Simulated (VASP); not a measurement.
# Ir (Pm-3m) in VASP: notebook

Ir is run at these levels: PBE; tasks: single point, relaxation of cell and atoms.

Everything below comes from runs of VASP 6.6.1. Logs are shortened: lines on timing, memory, paths and dates and some standing lists are left out, and cuts for length are marked.

## Step 1: The cell of the first run

It takes space group Pm-3m (No. 221, cubic). The conventional cell has a = 2.570 Å, b = 2.570 Å, c = 2.570 Å, α = 90.00°, β = 90.00°, γ = 90.00°. Within 3.4 Å of Ir (site symmetry m-3m) lie 6 Ir at 2.57 Å.

This isn't the form of Ir at room conditions, which is fcc.

## Step 2: Single point, PBE

INCAR

```
SYSTEM = Ir
  ALGO = Normal
  EDIFF = 1E-6
  ENCUT = 500
  GGA = PE
  GGA_COMPAT = .FALSE.
  ISIF = 2
  ISMEAR = -1
  LASPH = .TRUE.
  LCHARG = .FALSE.
  LREAL = .FALSE.
  LWAVE = .FALSE.
  NBANDS = 10
  NELM = 120
  PREC = Accurate
  SIGMA = 0.1
```

KPOINTS

```
k-points
0
G
  22 22 22
  0 0 0
```

POSCAR

```
Ir
1.0
    2.5702616093      0.0000000000      0.0000000000
    0.0000000000      2.5702616093      0.0000000000
    0.0000000000      0.0000000000      2.5702616093
Ir
1
Direct
    0.0000000000      0.0000000000      0.0000000000
```

Potentials or basis: VASP PAW PBE potentials, release 64 (Ir).

Command:

```sh
cat potpaw_PBE.64/Ir/POTCAR > POTCAR
mpirun -np 1 vasp_std > vasp.out
```

OUTCAR:

```text
SYSTEM = Ir
   EDIFF = 1E-6
   ENCUT = 500
   GGA = PE
   ISIF = 2
   ISMEAR = -1
   LASPH = .TRUE.
   LREAL = .FALSE.
   NELM = 120
   PREC = Accurate

 ion  position               nearest neighbor table
   1  0.000  0.000  0.000-

  LATTYP: Found a simple cubic cell.
 ALAT       =     2.5702616093

  Lattice vectors:

 A1 = (   2.5702616093,   0.0000000000,   0.0000000000)
 A2 = (   0.0000000000,   2.5702616093,   0.0000000000)
 A3 = (   0.0000000000,   0.0000000000,   2.5702616093)

Analysis of symmetry for initial positions (statically):
=====================================================================
 Subroutine PRICEL returns:
 Original cell was already a primitive cell.

 Routine SETGRP: Setting up the symmetry group for a
 simple cubic supercell.

 Subroutine GETGRP returns: Found 48 space group operations
 (whereof 48 operations were pure point group operations)
 out of a pool of 48 trial point group operations.

The static configuration has the point symmetry O_h .

Analysis of symmetry for dynamics (positions and initial velocities):
=====================================================================
 Subroutine PRICEL returns:
 Original cell was already a primitive cell.

 Routine SETGRP: Setting up the symmetry group for a
 simple cubic supercell.

 Subroutine GETGRP returns: Found 48 space group operations
 (whereof 48 operations were pure point group operations)
 out of a pool of 48 trial point group operations.

The dynamic configuration has the point symmetry O_h .

 Subroutine INISYM returns: Found 48 space group operations
 (whereof 48 operations are pure point group operations),
 and found     1 'primitive' translations

----------------------------------------------------------------------------------------

                                     Primitive cell

  volume of cell :      16.9798

  direct lattice vectors                    reciprocal lattice vectors
     2.570261609  0.000000000  0.000000000     0.389065454  0.000000000  0.000000000
     0.000000000  2.570261609  0.000000000     0.000000000  0.389065454  0.000000000
     0.000000000  0.000000000  2.570261609     0.000000000  0.000000000  0.389065454

  length of vectors
     2.570261609  2.570261609  2.570261609     0.389065454  0.389065454  0.389065454

  position of ions in fractional coordinates (direct lattice)
     0.000000000  0.000000000  0.000000000

  ion indices of the primitive-cell ions
   primitive index   ion index
                 1           1

----------------------------------------------------------------------------------------

 KPOINTS: k-points

Automatic generation of k-mesh.
 Grid dimensions read from file:
 generate k-points for:   22   22   22

 Generating k-lattice:

  Cartesian coordinates                     Fractional coordinates (reciprocal lattice)
     0.017684793  0.000000000  0.000000000     0.045454545  0.000000000  0.000000000
     0.000000000  0.017684793  0.000000000     0.000000000  0.045454545  0.000000000
     0.000000000  0.000000000  0.017684793     0.000000000  0.000000000  0.045454545

  Length of vectors
     0.017684793  0.017684793  0.017684793

  Shift w.r.t. Gamma in fractional coordinates (k-lattice)
     0.000000000  0.000000000  0.000000000

 Subroutine IBZKPT returns following result:
 ===========================================

 Found    364 irreducible k-points:

 Following reciprocal coordinates:
            Coordinates               Weight
  0.000000  0.000000  0.000000      1.000000
  0.045455  0.000000  0.000000      6.000000
  0.090909  0.000000  0.000000      6.000000
  0.136364  0.000000  0.000000      6.000000
  0.181818  0.000000  0.000000      6.000000
  0.227273  0.000000  0.000000      6.000000
[... 16 lines left out ...]
  0.500000  0.045455  0.000000     12.000000
  0.090909  0.090909  0.000000     12.000000
 [... further k-points ...]
   k-points           NKPTS =    364   k-points in BZ     NKDIM =    364   number of bands    NBANDS=     10
   number of dos      NEDOS =    301   number of ions     NIONS =      1
   total plane-waves  NPLWV =   8000
   dimension x,y,z NGX =    20 NGY =   20 NGZ =   20
   dimension x,y,z NGXF=    40 NGYF=   40 NGZF=   40
   ions per type =               1
   NGX,Y,Z   is equivalent  to a cutoff of  12.94, 12.94, 12.94 a.u.
   NGXF,Y,Z  is equivalent  to a cutoff of  25.87, 25.87, 25.87 a.u.
 SYSTEM =  Ir
   PREC   = accura    normal or accurate (medium, high low for compatibility)
   ISTART =      0    job   : 0-new  1-cont  2-samecut
   ICHARG =      2    charge: 1-file 2-atom 10-const
   ISPIN  =      1    spin polarized calculation?
   LNONCOLLINEAR =      F non collinear calculations
   LSORBIT =      F    spin-orbit coupling
   LASPH  =      T    aspherical Exc in radial PAW
   ENCUT  =  500.0 eV  36.75 Ry    6.06 a.u.   4.69  4.69  4.69*2*pi/ulx,y,z
   NELM   =    120;   NELMIN=  2; NELMDL= -5     # of ELM steps
   EDIFF  = 0.1E-05   stopping-criterion for ELM
   LREAL  =      F    real-space projection
   EDIFFG = 0.1E-04   stopping-criterion for IOM
   NSW    =      0    number of steps for IOM
   IBRION =     -1    ionic relax: 0-MD 1-quasi-New 2-CG
   NFREE  =      0    steps in history (QN), initial steepest desc. (CG)
   ISIF   =      2    stress and relaxation
   ISYM   =      2    0-nonsym 1-usesym 2-fastsym
   POTIM  = 0.5000    time-step for ionic-motion
   TEBEG  =    0.0;   TEEND  =   0.0 temperature during run
   PSTRESS=    0.0 pullay stress
   NELECT =       9.0000    total number of electrons
   NUPDOWN=      -1.0000    fix difference up-down
   EMIN   =  10.00;   EMAX   =-10.00  energy-range for DOS
   EFERMI =   0.00;   METHOD = LEGACY
   ISMEAR =    -1;   SIGMA  =   0.10  broadening in eV -4-tet -1-fermi 0-gaus
   EFERMI_NEDOS =   21; number of points for ismear=-14 and -15
   IALGO  =     38    algorithm
   IMIX   =      4    mixing-type and parameters
     AMIX     =   0.40;   BMIX     =  1.00
     AMIX_MAG =   1.60;   BMIX_MAG =  1.00
  volume/ion in A,a.u.               =      16.98       114.59
  Fermi-wavevector in a.u.,A,eV,Ry     =   1.324885  2.503671 23.882599  1.755322
  Thomas-Fermi vector in A             =   2.454387
   LORBIT       =      0    0 simple, 1 ext, 2 COOP (PROOUT), +10 PAW based schemes
   GGA     = PE    functional components
   LHFCALC =     F    Hartree Fock is set to
   AEXX    =    0.0000 exact exchange contribution
   IVDW    =     0    specifies the selected vdW correction
   LEPSILON=     F    determine dielectric tensor
   LRPA    =     F    only Hartree local field effects (RPA)
 non-spin polarized calculation
  energy-cutoff  :      500.00
  volume of cell :       16.98
 maximum number of plane-waves:       449
 NGX is ok and might be reduce to    20

 number of electron       9.0000000 magnetization

 Free energy of the ion-electron system (eV)
  ---------------------------------------------------
  ext. energy  EPLUGINS =         0.00000000
  ---------------------------------------------------
  free energy    TOTEN  =        -7.88372879 eV

  energy without entropy =       -7.83110329  energy(sigma->0) =       -7.85741604

 E-fermi :   7.4382     XC(G=0): -12.7509

 val. band max:        7.4373991840   @ k =   0.4545   0.3182   0.1818
 cond. band min:       7.4398493121   @ k =   0.4091   0.3182   0.2273
 fundamental gap:      0.0024501281
 Fermi energy:         7.4382231562

 k-point     1 :       0.0000    0.0000    0.0000
  band No.  band energies     occupation
      1      -1.6552      2.00000
      2       1.5055      2.00000
      3       1.5055      2.00000
      4       8.7164      0.00001
      5       8.7164      0.00001
      6       8.7164      0.00001
      7      23.0214      0.00000
      8      23.0214      0.00000
      9      23.0214      0.00000
     10      28.9457      0.00000

 k-point     2 :       0.0455    0.0000    0.0000
  band No.  band energies     occupation
      1      -1.5907      2.00000
      2       1.5189      2.00000
      3       1.5669      2.00000
      4       8.6451      0.00001
      5       8.6451      0.00001
      6       8.7217      0.00001
      7      22.5664      0.00000
      8      23.1429      0.00000
      9      23.1429      0.00000
     10      29.2740      0.00000

 k-point     3 :       0.0909    0.0000    0.0000
  band No.  band energies     occupation
      1      -1.4038      2.00000
      2       1.5582      2.00000
      3       1.7529      2.00000
      4       8.4427      0.00009
      5       8.4427      0.00009
      6       8.7375      0.00000
      7      21.4972      0.00000
      8      23.4939      0.00000
      9      23.4939      0.00000
     10      29.8288      0.00000

 k-point     4 :       0.1364    0.0000    0.0000
  band No.  band energies     occupation
      1      -1.1142      2.00000
      2       1.6210      2.00000
      3       2.0685      2.00000
      4       8.1393      0.00180
      5       8.1393      0.00180
      6       8.7624      0.00000
      7      20.2042      0.00000
      8      24.0392      0.00000
      9      24.0392      0.00000
     10      29.1322      0.00000
[... 222 lines left out ...]
 k-point    22 :       0.4545    0.0455    0.0000
  band No.  band energies     occupation
      1       1.3054      2.00000
      2       2.2596      2.00000
      3       5.4974      2.00000
      4       6.0427      2.00000
      5       6.9127      1.98962
      6       8.9215      0.00000
      7      13.4569      0.00000
      8      23.9446      0.00000
      9      27.5641      0.00000
     10      28.9348      0.00000

 k-point    23 :       0.5000    0.0455    0.0000
  band No.  band energies     occupation
      1       1.3671      2.00000
      2       2.2757      2.00000
      3       5.4888      2.00000
      4       5.9983      2.00000
      5       7.0484      1.96023
      6       8.9273      0.00000
      7      13.2996      0.00000
      8      23.8533      0.00000
      9      27.4765      0.00000
     10      28.9689      0.00000

 k-point    24 :       0.0909    0.0909    0.0000
  band No.  band energies     occupation
      1      -1.1494      2.00000
      2       1.7106      2.00000
      3       1.8971      2.00000
      4       8.1546      0.00155
      5       8.4187      0.00011
      6       8.5151      0.00004
      7      21.6499      0.00000
      8      22.2367      0.00000
      9      23.9696      0.00000
     10      29.7880      0.00000

 [... further k-points ...]

------------------------ aborting loop because EDIFF is reached ----------------------------------------

  FORCE on cell =-STRESS in cart. coord.  units (eV):
  Direction    XX          YY          ZZ          XY          YZ          ZX
  --------------------------------------------------------------------------------------
  -------------------------------------------------------------------------------------
  Total        0.0578537      0.0578537      0.0578537     -0.0000000      0.0000000     -0.0000000
  in kB        5.4589540      5.4589540      5.4589540     -0.0000000      0.0000000     -0.0000000
  external PRESSURE =       5.4589540 kB  Pullay stress =       0.0000000 kB

 VOLUME and BASIS-vectors are now :
 -----------------------------------------------------------------------------
  energy-cutoff  :      500.00
  volume of cell :       16.98
      direct lattice vectors                 reciprocal lattice vectors
     2.570261609  0.000000000  0.000000000     0.389065454  0.000000000  0.000000000
     0.000000000  2.570261609  0.000000000     0.000000000  0.389065454  0.000000000
     0.000000000  0.000000000  2.570261609     0.000000000  0.000000000  0.389065454

 POSITION                                       TOTAL-FORCE (eV/Angst)
 -----------------------------------------------------------------------------------
      0.00000      0.00000      0.00000         0.000000      0.000000      0.000000
 -----------------------------------------------------------------------------------
    total drift:                                0.000000      0.000000      0.000000

  FREE ENERGIE OF THE ION-ELECTRON SYSTEM (eV)
  ---------------------------------------------------
  free  energy   TOTEN  =        -7.8837287904 eV

  energy  without entropy=       -7.8311032872  energy(sigma->0) =       -7.85741604
```

Wall time 50 s (1 thread of Intel Xeon 8259CL, shared host); peak memory 0.18 GiB.

Results:

```yaml
Free_energy: -7.8837 eV
Pressure: 0.5 GPa
Band_gap_on_the_k_mesh: zero (an odd number of electrons rules out a gap without spin polarisation)
```

Caveat: spin-orbit coupling is left out, which moves the levels of the heavy elements.

## Step 3: Relaxation of cell and atoms, PBE

This run uses another cell than the first one, of 17.16 Å³/atom.

INCAR

```
SYSTEM = Ir
PREC = Accurate ; ENCUT = 500
EDIFF = 1E-7 ; ISMEAR = -1
SIGMA = 0.1 ; LREAL = .FALSE.
LASPH = .TRUE. ; NELM = 120
ALGO = Normal ; ISIF = 3
LWAVE = .FALSE. ; LCHARG = .FALSE.
GGA = PE ; IBRION = 2
NSW = 100 ; EDIFFG = -0.05
GGA_COMPAT = .FALSE. ; NELMIN = 4
```

KPOINTS

```
regular mesh
0
G
  22 22 22
  0 0 0
```

POSCAR

```
Ir
1.0
    2.5791141435      0.0000000000      0.0000000000
    0.0000000000      2.5791141435      0.0000000000
    0.0000000000      0.0000000000      2.5791141435
Ir
1
Direct
    0.0000000000      0.0000000000      0.0000000000
```

Potentials or basis: VASP PAW PBE potentials, release 64 (Ir).

Command:

```sh
cat potpaw_PBE.64/Ir/POTCAR > POTCAR
mpirun -np 1 vasp_std > vasp.out
```

OUTCAR:

```text
SYSTEM = Ir
   PREC = Accurate
   ENCUT = 500
   EDIFF = 1E-7
   ISMEAR = -1
   LREAL = .FALSE.
   LASPH = .TRUE.
   NELM = 120
   ISIF = 3
   GGA = PE
   IBRION = 2
   NSW = 100
   EDIFFG = -0.05
   NELMIN = 4

 ion  position               nearest neighbor table
   1  0.000  0.000  0.000-

  LATTYP: Found a simple cubic cell.
 ALAT       =     2.5791141435

  Lattice vectors:

 A1 = (   2.5791141435,   0.0000000000,   0.0000000000)
 A2 = (   0.0000000000,   2.5791141435,   0.0000000000)
 A3 = (   0.0000000000,   0.0000000000,   2.5791141435)

Analysis of symmetry for initial positions (statically):
=====================================================================
 Subroutine PRICEL returns:
 Original cell was already a primitive cell.

 Routine SETGRP: Setting up the symmetry group for a
 simple cubic supercell.

 Subroutine GETGRP returns: Found 48 space group operations
 (whereof 48 operations were pure point group operations)
 out of a pool of 48 trial point group operations.

The static configuration has the point symmetry O_h .

Analysis of symmetry for dynamics (positions and initial velocities):
=====================================================================
 Subroutine PRICEL returns:
[... 166 lines left out ...]
  external PRESSURE =     -19.3871944 kB  Pullay stress =       0.0000000 kB
[... 57 lines left out ...]
--------------------------------------- Ionic step        3  -------------------------------------------

 number of electron       8.9999999 magnetization

 Free energy of the ion-electron system (eV)
  ---------------------------------------------------
  ext. energy  EPLUGINS =         0.00000000
  ---------------------------------------------------
  free energy    TOTEN  =        -7.88388743 eV

  energy without entropy =       -7.83109285  energy(sigma->0) =       -7.85749014

 E-fermi :   7.4060     XC(G=0): -12.7382

 val. band max:        7.4044412264   @ k =   0.4545   0.3182   0.1818
 cond. band min:       7.4068716930   @ k =   0.4091   0.3182   0.2273
 fundamental gap:      0.0024304666
 Fermi energy:         7.4060009107

 k-point     1 :       0.0000    0.0000    0.0000
  band No.  band energies     occupation
      1      -1.6673      2.00000
      2       1.4922      2.00000
      3       1.4922      2.00000
      4       8.6788      0.00001
      5       8.6788      0.00001
      6       8.6788      0.00001
      7      22.9743      0.00000
      8      22.9743      0.00000
[... 243 lines left out ...]
 k-point    24 :       0.0909    0.0909    0.0000
  band No.  band energies     occupation
      1      -1.1627      2.00000
      2       1.6966      2.00000
      3       1.8825      2.00000
      4       8.1196      0.00159
      5       8.3825      0.00011
      6       8.4784      0.00004
      7      21.6034      0.00000
      8      22.1894      0.00000

 [... further k-points ...]

------------------------ aborting loop because EDIFF is reached ----------------------------------------

  FORCE on cell =-STRESS in cart. coord.  units (eV):
  Direction    XX          YY          ZZ          XY          YZ          ZX
  --------------------------------------------------------------------------------------
  -------------------------------------------------------------------------------------
  Total       -0.0004952     -0.0004952     -0.0004952     -0.0000000      0.0000000      0.0000000
  in kB       -0.0466182     -0.0466182     -0.0466182     -0.0000000      0.0000000      0.0000000
  external PRESSURE =      -0.0466182 kB  Pullay stress =       0.0000000 kB
[... 16 lines left out ...]
  FREE ENERGIE OF THE ION-ELECTRON SYSTEM (eV)
  ---------------------------------------------------
  free  energy   TOTEN  =        -7.8838874271 eV

  energy  without entropy=       -7.8310928464  energy(sigma->0) =       -7.85749014

 reached required accuracy - stopping structural energy minimisation
```

OSZICAR:

```text
N       E                     dE             d eps       ncg     rms          rms(c)
DAV:   1     0.421503242792E+02    0.42150E+02   -0.43024E+03  5920   0.963E+02
DAV:   2    -0.755354085124E+01   -0.49704E+02   -0.48609E+02  5920   0.199E+02
[... 22 lines left out ...]
DAV:   1    -0.791242321791E+01   -0.35024E-01   -0.98161E-01  6152   0.162E+01    0.121E+00
DAV:   2    -0.788561340837E+01    0.26810E-01   -0.81202E-02  6608   0.379E+00    0.447E-01
DAV:   3    -0.788381382787E+01    0.17996E-02   -0.90798E-03  7704   0.114E+00    0.201E-01
DAV:   4    -0.788387638603E+01   -0.62558E-04   -0.23473E-04  6760   0.156E-01    0.287E-02
DAV:   5    -0.788388576008E+01   -0.93740E-05   -0.96668E-06  8440   0.206E-02    0.611E-03
DAV:   6    -0.788388744404E+01   -0.16840E-05   -0.61995E-07  7040   0.543E-03    0.443E-04
DAV:   7    -0.788388742708E+01    0.16960E-07   -0.72474E-09  3504   0.945E-04
   3 F= -.78838874E+01 E0= -.78574901E+01  d E =-.851792E-03
```

CONTCAR:

```text
Ir
   1.00000000000000
     2.5721907467473981   -0.0000000000000000   -0.0000000000000000
    -0.0000000000000000    2.5721907467473981    0.0000000000000000
     0.0000000000000000    0.0000000000000000    2.5721907467473981
  Ir
     1
Direct
     0.0000000000000000    0.0000000000000000    0.0000000000000000

  0.00000000E+00  0.00000000E+00  0.00000000E+00
```

Run time: 1.9 min. Hardware: 1 thread of Intel Xeon 8259CL, shared host; peak memory 0.18 GiB.

What came out:

| Quantity | Value |
| --- | --- |
| Free energy | -7.8839 eV |
| Relaxed volume | 17.02 Å³/atom |
| Relaxed cell | a = 2.572 Å, b = 2.572 Å, c = 2.572 Å, α = 90.00°, β = 90.00°, γ = 90.00° |
| Space group after relaxing (to 0.1 Å) | Pm-3m (No. 221) |
| Energy gained by relaxing | 0.9 meV/atom |
| Ionic steps | 3 |
| Pressure after relaxing | 0.0 GPa |
| Band gap on the k mesh | zero (an odd number of electrons rules out a gap without spin polarisation) |

The path:
```
step  energy change (eV)  largest force (eV/Å)  pressure (GPa)  volume (Å³)
   1              0.0000                0.0000           -1.94        17.16
   2              0.0056                0.0000            5.74        16.65
   3             -0.0009                0.0000            0.00        17.02
```

Final structure:
```xyz
1
Lattice="2.5722 0.0000 0.0000 0.0000 2.5722 0.0000 0.0000 0.0000 2.5722" Properties=species:S:1:pos:R:3 pbc="T T T"
Ir    0.0000    0.0000    0.0000
```

Levels at points of the mesh, in eV from the Fermi level:
| k point | band 1 | band 2 | band 3 | band 4 | band 5 | band 6 | band 7 | band 8 |
| --- | --- | --- | --- | --- | --- | --- | --- | --- |
| (0.00, 0.00, 0.00) | -9.07 | -5.91 | -5.91 | 1.27 | 1.27 | 1.27 | 15.57 | 15.57 |
| (0.50, 0.00, 0.00) | -6.13 | -5.20 | -1.44 | -1.44 | -0.88 | 1.54 | 5.84 | 16.35 |
| (0.50, 0.50, 0.00) | -6.33 | -4.67 | -0.93 | -0.93 | 3.31 | 4.51 | 4.51 | 11.24 |
| (0.50, 0.50, 0.50) | -5.11 | -5.11 | -5.11 | 3.49 | 3.49 | 9.32 | 10.71 | 10.71 |

Caveat: spin-orbit coupling is left out, which moves the levels of the heavy elements.
